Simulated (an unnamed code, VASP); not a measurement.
# One calculation of BaH2, two programs

INCAR

```
SYSTEM = BaH2
PREC = Accurate
ENCUT = 520
EDIFF = 1E-7
ISMEAR = -1
SIGMA = 0.05
LREAL = .False.
LASPH = .True.
NELM = 100
ALGO = Normal
ISIF = 2
LWAVE = .False.
LCHARG = .False.
GGA = PS
NBANDS = 21
```

The input KPOINTS:

```
regular mesh
0
Gamma
  7 7 5
  0 0 0
```

The input POSCAR:

```
BaH2
1.0
    4.4620250523      0.0000000000      0.0000000000
   -2.2310125262      3.8642270477      0.0000000000
    0.0000000000      0.0000000000      6.0552925900
Ba H
2 4
Direct
    0.3333333333      0.6666666667      0.2500000000
    0.6666666667      0.3333333333      0.7500000000
    0.0000000000      0.0000000000      0.0000000000
    0.0000000000      0.0000000000      0.5000000000
    0.6666666667      0.3333333333      0.2500000000
    0.3333333333      0.6666666667      0.7500000000
```

Contents of input.yaml:

```yaml
crystal:
  lattice:
    - [4.4620250523, 0.0, 0.0]
    - [-2.2310125262, 3.8642270477, 0.0]
    - [0.0, 0.0, 6.05529259]
  atoms:
    - { symbol: Ba, position: [0.3333333333, 0.6666666667, 0.25] }
    - { symbol: Ba, position: [0.6666666667, 0.3333333333, 0.75] }
    - { symbol: H, position: [0.0, 0.0, 0.0] }
    - { symbol: H, position: [0.0, 0.0, 0.5] }
    - { symbol: H, position: [0.6666666667, 0.3333333333, 0.25] }
    - { symbol: H, position: [0.3333333333, 0.6666666667, 0.75] }
hamiltonian:
  xc: pbesol
  pseudopotentials: { kind: paw }
kpoints:
  mp_grid: { grid: [7, 7, 5] }
scf:
  occupations: { method: fermi_dirac, width: 0.05 }
output:
  forces: true
  stress: true
  eigenvalues: true
  write_density: true
  write_potential: true
  elf: true
  volumetric_format: npy
```

Alike in both runs: task single point; functional PBEsol; k mesh 7 × 7 × 5; occupations fermi-dirac, width 0.05 eV; no spin polarisation.

```csv
,VASP,unnamed code
version,VASP 6.6.1,unnamed code
potentials or method,"VASP PAW PBE potentials, release 64 (Ba_sv, H)",unnamed-code PAW
plane-wave cutoff (eV),520,420
valence electrons in the cell,24,24
```

The unnamed code gave:

- gap on the k mesh at the Fermi level (eV): 1.78
- least direct gap on the mesh (eV): 2.65
- pressure (GPa): -2.3

**Question.** Estimate VASP's values.

**Answer.** gap on the k mesh at the Fermi level (eV): 1.66; least direct gap on the mesh (eV): 2.50; pressure (GPa): -1.8.

VASP's potentials were made for PBE, not for PBEsol.

Neither program's run includes spin-orbit coupling. Noted on the unnamed code's run: odd divisions of the mesh miss points on the zone boundary, where band edges often lie, so the gap on the mesh can be too wide.

Cost of the runs:

|  | VASP | unnamed code |
| --- | --- | --- |
| wall time | not given | 2.8 s |
| run on | 1 core | 1 thread |
| processor | Intel Xeon 8259CL | Intel Xeon at 2.3 GHz |
| launch command | `mpirun -np 1 vasp_std > vasp.out` | `dft run input.yaml --threads 1 --pin off --max-ram 3584MiB --backend cpu --events-out ev --progress --plain --runs-dir out` |

Each time is that of a single run on a shared host, so it is rough. A time includes anything else that the run computed. The unnamed code was a development build. These times show the scale of the cost.
